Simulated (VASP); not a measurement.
# ZnSe in VASP: notebook

Aim: see how the results for ZnSe move with the level of theory and the settings. Levels: r2SCAN, PBE. Tasks: single point.

Everything below comes from runs of VASP 6.6.1. Logs are shortened: lines on timing, memory, paths and dates and some standing lists are left out, and cuts for length are marked.

## Step 1: The cell of the first run

The structure is cubic, space group F-43m (No. 216). The conventional cell has a = 5.665 Å, b = 5.665 Å, c = 5.665 Å, α = 90.00°, β = 90.00°, γ = 90.00°. Zn (site symmetry -43m) has 4 Se at 2.45 Å within 3.2 Å. Se (site symmetry -43m) has 4 Zn at 2.45 Å within 3.2 Å.

## Step 2: Single point, r2SCAN

The input, POSCAR:

```
ZnSe
1.0
    0.0000000000      2.8324206848      2.8324206848
    2.8324206848      0.0000000000      2.8324206848
    2.8324206848      2.8324206848      0.0000000000
Zn Se
1 1
Direct
    0.0000000000      0.0000000000      0.0000000000
    0.2500000000      0.2500000000      0.2500000000
```

The input, INCAR.step1:

```
PREC = Accurate ; ENCUT = 520
ISMEAR = 0 ; SIGMA = 0.01
LREAL = F ; LASPH = T
NELM = 80 ; NBANDS = 16
GGA = PE ; ALGO = Normal
EDIFF = 1E-4 ; LWAVE = T
LCHARG = F
```

The input, INCAR.step2:

```
PREC = Accurate ; ENCUT = 520
EDIFF = 1E-6 ; ISMEAR = 0
SIGMA = 0.01 ; LREAL = F
LASPH = T ; NELM = 80
ALGO = Normal ; ISIF = 2
LWAVE = F ; LCHARG = F
METAGGA = R2SCAN ; LMIXTAU = T
NBANDS = 16 ; ISTART = 1
```

The input, KPOINTS:

```
Automatic mesh
0
Gamma
  8 8 8
```

Potentials or basis: VASP PAW PBE potentials, release 64 (Zn, Se).

Launch:

```console
$ cat potpaw_PBE.64/Zn/POTCAR potpaw_PBE.64/Se/POTCAR > POTCAR
$ cp INCAR.step1 INCAR
$ mpirun -np 1 vasp_std > vasp.out
$ cp INCAR.step2 INCAR
$ mpirun -np 1 vasp_std > vasp.out
```

OUTCAR:

```text
PREC = Accurate
   ENCUT = 520
   EDIFF = 1E-6
   ISMEAR = 0
   LREAL = F
   LASPH = T
   NELM = 80
   ISIF = 2
   METAGGA = R2SCAN
   ISTART = 1

 ion  position               nearest neighbor table
   1  0.000  0.000  0.000-   2 2.45   2 2.45   2 2.45   2 2.45
   2  0.250  0.250  0.250-   1 2.45   1 2.45   1 2.45   1 2.45

  LATTYP: Found a face centered cubic cell.
 ALAT       =     5.6648413696

  Lattice vectors:

 A1 = (   0.0000000000,   2.8324206848,   2.8324206848)
 A2 = (   2.8324206848,   0.0000000000,   2.8324206848)
 A3 = (   2.8324206848,   2.8324206848,   0.0000000000)

Analysis of symmetry for initial positions (statically):
=====================================================================
 Subroutine PRICEL returns:
 Original cell was already a primitive cell.

 Routine SETGRP: Setting up the symmetry group for a
 face centered cubic supercell.

 Subroutine GETGRP returns: Found 24 space group operations
 (whereof 24 operations were pure point group operations)
 out of a pool of 48 trial point group operations.

The static configuration has the point symmetry T_d .

Analysis of symmetry for dynamics (positions and initial velocities):
=====================================================================
 Subroutine PRICEL returns:
 Original cell was already a primitive cell.

 Routine SETGRP: Setting up the symmetry group for a
 face centered cubic supercell.

 Subroutine GETGRP returns: Found 24 space group operations
 (whereof 24 operations were pure point group operations)
 out of a pool of 48 trial point group operations.

The dynamic configuration has the point symmetry T_d .

 Subroutine INISYM returns: Found 24 space group operations
 (whereof 24 operations are pure point group operations),
 and found     1 'primitive' translations

----------------------------------------------------------------------------------------

                                     Primitive cell

  volume of cell :      45.4468

  direct lattice vectors                    reciprocal lattice vectors
     0.000000000  2.832420685  2.832420685    -0.176527450  0.176527450  0.176527450
     2.832420685  0.000000000  2.832420685     0.176527450 -0.176527450  0.176527450
     2.832420685  2.832420685  0.000000000     0.176527450  0.176527450 -0.176527450

  length of vectors
     4.005647747  4.005647747  4.005647747     0.305754512  0.305754512  0.305754512

  position of ions in fractional coordinates (direct lattice)
     0.000000000  0.000000000  0.000000000
     0.250000000  0.250000000  0.250000000

  ion indices of the primitive-cell ions
   primitive index   ion index
                 1           1
                 2           2

----------------------------------------------------------------------------------------

 KPOINTS: Automatic mesh

Automatic generation of k-mesh.
 Grid dimensions read from file:
 generate k-points for:    8    8    8

 Generating k-lattice:

  Cartesian coordinates                     Fractional coordinates (reciprocal lattice)
    -0.022065931  0.022065931  0.022065931     0.125000000  0.000000000  0.000000000
     0.022065931 -0.022065931  0.022065931     0.000000000  0.125000000  0.000000000
     0.022065931  0.022065931 -0.022065931     0.000000000  0.000000000  0.125000000

  Length of vectors
     0.038219314  0.038219314  0.038219314

  Shift w.r.t. Gamma in fractional coordinates (k-lattice)
     0.000000000  0.000000000  0.000000000

 Subroutine IBZKPT returns following result:
 ===========================================

 Found     29 irreducible k-points:

 Following reciprocal coordinates:
            Coordinates               Weight
  0.000000  0.000000  0.000000      1.000000
  0.125000  0.000000  0.000000      8.000000
  0.250000  0.000000  0.000000      8.000000
  0.375000  0.000000  0.000000      8.000000
  0.500000  0.000000  0.000000      4.000000
  0.125000  0.125000  0.000000      6.000000
[... 16 lines left out ...]
  0.500000  0.250000  0.125000     48.000000
 -0.375000  0.250000  0.125000     24.000000
 [... further k-points ...]
   k-points           NKPTS =     29   k-points in BZ     NKDIM =     29   number of bands    NBANDS=     16
   number of dos      NEDOS =    301   number of ions     NIONS =      2
   total plane-waves  NPLWV =  27000
   dimension x,y,z NGX =    30 NGY =   30 NGZ =   30
   dimension x,y,z NGXF=    60 NGYF=   60 NGZF=   60
   ions per type =               1   1
   NGX,Y,Z   is equivalent  to a cutoff of  12.45, 12.45, 12.45 a.u.
   NGXF,Y,Z  is equivalent  to a cutoff of  24.90, 24.90, 24.90 a.u.
 SYSTEM =  unknown system
   PREC   = accura    normal or accurate (medium, high low for compatibility)
   ISTART =      1    job   : 0-new  1-cont  2-samecut
   ICHARG =      0    charge: 1-file 2-atom 10-const
   ISPIN  =      1    spin polarized calculation?
   LNONCOLLINEAR =      F non collinear calculations
   LSORBIT =      F    spin-orbit coupling
   LASPH  =      T    aspherical Exc in radial PAW
   ENCUT  =  520.0 eV  38.22 Ry    6.18 a.u.   7.45  7.45  7.45*2*pi/ulx,y,z
   NELM   =     80;   NELMIN=  2; NELMDL=  0     # of ELM steps
   EDIFF  = 0.1E-05   stopping-criterion for ELM
   LREAL  =      F    real-space projection
   EDIFFG = 0.1E-04   stopping-criterion for IOM
   NSW    =      0    number of steps for IOM
   IBRION =     -1    ionic relax: 0-MD 1-quasi-New 2-CG
   NFREE  =      0    steps in history (QN), initial steepest desc. (CG)
   ISIF   =      2    stress and relaxation
   ISYM   =      2    0-nonsym 1-usesym 2-fastsym
   POTIM  = 0.5000    time-step for ionic-motion
   TEBEG  =    0.0;   TEEND  =   0.0 temperature during run
   PSTRESS=    0.0 pullay stress
   NELECT =      18.0000    total number of electrons
   NUPDOWN=      -1.0000    fix difference up-down
   EMIN   =  10.00;   EMAX   =-10.00  energy-range for DOS
   EFERMI =   0.00;   METHOD = LEGACY
   ISMEAR =     0;   SIGMA  =   0.01  broadening in eV -4-tet -1-fermi 0-gaus
   EFERMI_NEDOS =   21; number of points for ismear=-14 and -15
   IALGO  =     38    algorithm
   IMIX   =      4    mixing-type and parameters
     AMIX     =   0.40;   BMIX     =  1.00
     AMIX_MAG =   1.60;   BMIX_MAG =  1.00
  volume/ion in A,a.u.               =      22.72       153.35
  Fermi-wavevector in a.u.,A,eV,Ry     =   1.202259  2.271939 19.666213  1.445426
  Thomas-Fermi vector in A             =   2.338045
   LORBIT       =      0    0 simple, 1 ext, 2 COOP (PROOUT), +10 PAW based schemes
   METAGGA = R2SCAN    functional components
   LHFCALC =     F    Hartree Fock is set to
   AEXX    =    0.0000 exact exchange contribution
   IVDW    =     0    specifies the selected vdW correction
   LEPSILON=     F    determine dielectric tensor
   LRPA    =     F    only Hartree local field effects (RPA)
 non-spin polarized calculation
 Gauss-broadening in eV      SIGMA  =   0.01
  energy-cutoff  :      520.00
  volume of cell :       45.45
 maximum number of plane-waves:      1243
 NGX is ok and might be reduce to    30
   NGX = 15   NGY = 15   NGZ = 15

 number of electron      18.0000011 magnetization

 Free energy of the ion-electron system (eV)
  ---------------------------------------------------
  ext. energy  EPLUGINS =         0.00000000
  ---------------------------------------------------
  free energy    TOTEN  =       -24.90922999 eV

  energy without entropy =      -24.90922999  energy(sigma->0) =      -24.90922999

 E-fermi :   1.4354     XC(G=0):  -9.9271

 val. band max:        1.3108071757   @ k =   0.0000   0.0000   0.0000
 cond. band min:       3.1841433956   @ k =   0.0000   0.0000   0.0000
 fundamental gap:      1.8733362198
 Fermi energy:         1.4353605236

 k-point     1 :       0.0000    0.0000    0.0000
  band No.  band energies     occupation
      1     -12.4124      2.00000
      2      -5.3882      2.00000
      3      -5.3882      2.00000
      4      -5.3882      2.00000
      5      -4.9796      2.00000
      6      -4.9796      2.00000
[... 8 lines left out ...]
     15      13.3418      0.00000
     16      13.3418      0.00000

 k-point     2 :       0.1250    0.0000    0.0000
  band No.  band energies     occupation
      1     -12.3080      2.00000
      2      -5.3790      2.00000
      3      -5.3714      2.00000
      4      -5.3714      2.00000
      5      -4.9810      2.00000
      6      -4.9810      2.00000
[... 8 lines left out ...]
     15      12.5478      0.00000
     16      12.7980      0.00000

 k-point     3 :       0.2500    0.0000    0.0000
  band No.  band energies     occupation
      1     -12.0371      2.00000
      2      -5.3340      2.00000
      3      -5.3340      2.00000
      4      -5.3167      2.00000
      5      -4.9796      2.00000
      6      -4.9796      2.00000
[... 8 lines left out ...]
     15      12.3177      0.00000
     16      12.6374      0.00000

 k-point     4 :       0.3750    0.0000    0.0000
  band No.  band energies     occupation
      1     -11.7330      2.00000
      2      -5.3029      2.00000
      3      -5.3029      2.00000
      4      -5.1091      2.00000
      5      -4.9695      2.00000
      6      -4.9694      2.00000
[... 8 lines left out ...]
     15      13.5066      0.00000
     16      13.5067      0.00000
[... 324 lines left out ...]
 k-point    22 :       0.3750    0.2500    0.1250
  band No.  band energies     occupation
      1     -11.8250      2.00000
      2      -5.3361      2.00000
      3      -5.2782      2.00000
      4      -5.2487      2.00000
      5      -4.9946      2.00000
      6      -4.9547      2.00000
[... 8 lines left out ...]
     15      14.2600      0.00000
     16      15.5200      0.00000

 k-point    23 :       0.5000    0.2500    0.1250
  band No.  band energies     occupation
      1     -11.5710      2.00000
      2      -5.2827      2.00000
      3      -5.2510      2.00000
      4      -5.1033      2.00000
      5      -4.9673      2.00000
      6      -4.9193      2.00000
[... 8 lines left out ...]
     15      14.6611      0.00000
     16      15.7177      0.00000

 k-point    24 :      -0.3750    0.2500    0.1250
  band No.  band energies     occupation
      1     -11.4581      2.00000
      2      -5.2730      2.00000
      3      -5.2363      2.00000
      4      -5.0144      2.00000
      5      -4.9735      2.00000
      6      -4.7724      2.00000
[... 8 lines left out ...]
     15      14.7550      0.00000
     16      15.6389      0.00000

 [... further k-points ...]
[... 5 lines left out ...]
  --------------------------------------------------------------------------------------
  -------------------------------------------------------------------------------------
  Total        0.0346160      0.0346160      0.0346160      0.0000000      0.0000000      0.0000000
  in kB        1.2203484      1.2203484      1.2203484      0.0000000      0.0000000      0.0000000
  external PRESSURE =       1.2203484 kB  Pullay stress =       0.0000000 kB

 VOLUME and BASIS-vectors are now :
 -----------------------------------------------------------------------------
  energy-cutoff  :      520.00
  volume of cell :       45.45
      direct lattice vectors                 reciprocal lattice vectors
     0.000000000  2.832420685  2.832420685    -0.176527450  0.176527450  0.176527450
     2.832420685  0.000000000  2.832420685     0.176527450 -0.176527450  0.176527450
     2.832420685  2.832420685  0.000000000     0.176527450  0.176527450 -0.176527450

 POSITION                                       TOTAL-FORCE (eV/Angst)
 -----------------------------------------------------------------------------------
      0.00000      0.00000      0.00000        -0.000000     -0.000000     -0.000000
      1.41621      1.41621      1.41621         0.000000      0.000000      0.000000
 -----------------------------------------------------------------------------------
    total drift:                                0.000022      0.000022      0.000022

  FREE ENERGIE OF THE ION-ELECTRON SYSTEM (eV)
  ---------------------------------------------------
  free  energy   TOTEN  =       -24.9092299858 eV

  energy  without entropy=      -24.9092299858  energy(sigma->0) =      -24.90922999
```

Wall time 56 s (1 thread of AMD EPYC 9R45 (Zen 5), shared host); peak memory 0.15 GiB.

Results:

```yaml
Free_energy: -24.9092 eV
Pressure: 0.1 GPa
Band_gap_on_the_k_mesh: 1.87 eV, direct
```

Levels at points of the mesh, in eV from the valence-band top:
| k point | band 5 | band 6 | band 7 | band 8 | band 9 | band 10 | band 11 | band 12 | band 13 | band 14 |
| --- | --- | --- | --- | --- | --- | --- | --- | --- | --- | --- |
| (0.00, 0.00, 0.00) | -6.29 | -6.29 | 0.00 | 0.00 | 0.00 | 1.87 | 6.31 | 6.32 | 6.32 | 10.60 |
| (0.50, 0.00, 0.00) | -6.27 | -6.13 | -5.31 | -0.89 | -0.89 | 3.06 | 6.86 | 6.87 | 9.08 | 11.71 |
| (0.50, 0.50, 0.00) | -6.24 | -6.11 | -4.80 | -2.24 | -2.24 | 3.33 | 3.87 | 11.52 | 12.08 | 12.08 |

Caveat: the PAW data sets were made with another functional, which shifts forces and pressure a little. r2SCAN opens gaps a little over a GGA but as a rule still falls short of measured ones.

## Step 3: Single point, PBE (shear xy strain +5.0%)

The input, INCAR:

```
SYSTEM = ZnSe
ALGO = Normal
EDIFF = 1E-6
ENCUT = 520
GGA = PE
ISIF = 2
ISMEAR = -1
LASPH = .TRUE.
LCHARG = .FALSE.
LREAL = .FALSE.
LWAVE = .FALSE.
NBANDS = 16
NELM = 60
PREC = Accurate
SIGMA = 0.02
```

The input, KPOINTS:

```
k-points
0
G
  8 8 8
  0 0 0
```

The input, POSCAR:

```
ZnSe
1.0
    0.0708105171      2.8324206848      2.8324206848
    2.8324206848      0.0708105171      2.8324206848
    2.9032312020      2.9032312020      0.0000000001
Zn Se
1 1
Direct
    0.0042277388      0.0042277388     -0.0042277388
    0.2457722612      0.2457722612      0.2542277388
```

Potentials or basis: VASP PAW PBE potentials, release 64 (Zn, Se).

Launch:

```console
$ cat potpaw_PBE.64/Zn/POTCAR potpaw_PBE.64/Se/POTCAR > POTCAR
$ mpirun -np 1 vasp_std > vasp.out
```

Wall time 31 s (1 thread of AMD EPYC 9R45 (Zen 5), shared host); peak memory 0.19 GiB.

Results (log left out):

| Property | Result |
| --- | --- |
| Free energy | -6.0051 eV |
| Pressure | 2.5 GPa |
| Largest force | 0.021 eV/Å |
| Band gap on the k mesh | 1.12 eV, direct |

Forces on the atoms (eV/Å):
```
Zn   0.000  0.000  0.021
Se   0.000  0.000 -0.021
```

Stress tensor (GPa, compression positive):
```
 2.49 -1.99  0.00
-1.99  2.49  0.00
 0.00  0.00  2.43
```

Levels at points of the mesh, in eV from the valence-band top:
```csv
k point,band 6,band 7,band 8,band 9,band 10,band 11,band 12,band 13
"(0.00, 0.00, 0.00)",-6.33,-0.29,-0.17,0.00,1.12,5.37,5.69,5.96
"(0.50, 0.00, 0.00)",-6.16,-5.33,-1.18,-1.04,2.20,6.05,6.15,8.39
"(0.50, 0.50, 0.00)",-6.15,-4.92,-2.59,-2.07,2.61,3.54,10.60,11.07
"(0.00, 0.00, 0.50)",-6.19,-5.44,-1.01,-0.84,2.58,6.30,6.44,8.41
"(0.50, 0.00, 0.50)",-6.16,-4.90,-2.34,-2.34,2.82,3.31,10.29,11.03
```

Caveat: the cell differs from its parent crystal (shear xy strain +5.0%).

## Step 4: Single point, r2SCAN (shear xy strain +5.0%)

POSCAR is that of step 3.

The input, INCAR.step1:

```
ALGO = Normal
EDIFF = 1E-4
ENCUT = 520
GGA = PE
ISMEAR = 0
LASPH = T
LCHARG = F
LREAL = F
LWAVE = T
NBANDS = 16
NELM = 60
PREC = Accurate
SIGMA = 0.01
```

The input, INCAR.step2:

```
ALGO = Normal
EDIFF = 1E-6
ENCUT = 520
ISIF = 2
ISMEAR = 0
ISTART = 1
LASPH = T
LCHARG = T
LELF = T
LMIXTAU = T
LREAL = F
LVHAR = T
LWAVE = F
METAGGA = R2SCAN
NBANDS = 16
NELM = 60
PREC = Accurate
SIGMA = 0.01
```

The input, KPOINTS:

```
k-points
0
Gamma
  8 8 8
```

Launch:

```console
$ cat potpaw_PBE.64/Zn/POTCAR potpaw_PBE.64/Se/POTCAR > POTCAR
$ cp INCAR.step1 INCAR
$ mpirun -np 1 vasp_std > vasp.out
$ cp INCAR.step2 INCAR
$ mpirun -np 1 vasp_std > vasp.out
```

It took 2.4 min on 1 thread of AMD EPYC 9R45 (Zen 5), shared host; peak memory 0.19 GiB.

It converged, with:

```yaml
Free_energy: -24.8944 eV
Pressure: 0.2 GPa
Band_gap_on_the_k_mesh: 1.69 eV, direct
```

Forces on the atoms (eV/Å):
```
Zn   0.000  0.000  0.002
Se   0.000  0.000 -0.002
```

Stress tensor (GPa, compression positive):
```
 0.19 -2.09  0.00
-2.09  0.19  0.00
 0.00  0.00  0.12
```

Levels at points of the mesh, in eV from the valence-band top:
```
           k point  band 5  band 6  band 7  band 8  band 9  band 10  band 11  band 12  band 13  band 14
(0.00, 0.00, 0.00)   -6.45   -6.45   -0.30   -0.18    0.00     1.69     5.87     6.20     6.48    10.46
(0.50, 0.00, 0.00)   -6.43   -6.28   -5.41   -1.20   -1.06     2.70     6.52     6.63     8.87    11.61
(0.50, 0.50, 0.00)   -6.40   -6.27   -4.96   -2.65   -2.12     2.95     3.95    11.37    11.88    11.99
(0.00, 0.00, 0.50)   -6.43   -6.31   -5.52   -1.03   -0.85     3.10     6.79     6.93     8.92    11.51
(0.50, 0.00, 0.50)   -6.40   -6.27   -4.95   -2.39   -2.39     3.17     3.71    11.04    11.84    12.22
```

Caveat: the cell differs from its parent crystal (shear xy strain +5.0%); the PAW data sets were made with another functional, which shifts forces and pressure a little.

## Step 5: Overview

```csv
level,cell,smearing,gap on the mesh (eV),pressure (GPa)
r2SCAN,"a = 4.006 Å, angles 60.0°, 2 atoms",gaussian 0.01 eV,1.87,0.1
PBE,"a = 4.006, b = 4.006, c = 4.106 Å, angles 59.2, 59.2, 58.3°, 2 atoms",fermi-dirac 0.02 eV,1.12,2.5
r2SCAN,"a = 4.006, b = 4.006, c = 4.106 Å, angles 59.2, 59.2, 58.3°, 2 atoms",gaussian 0.01 eV,1.69,0.2
```

Alike in all rows: task single point; potentials or basis VASP PAW PBE potentials, release 64 (Zn, Se); no spin polarisation; k mesh 8 × 8 × 8; cutoff (eV) 520.

Caveats: the PAW data sets were made with another functional, which shifts forces and pressure a little (some runs).

Total energies depend on the potentials used, so only differences within one code and one set of settings carry meaning.
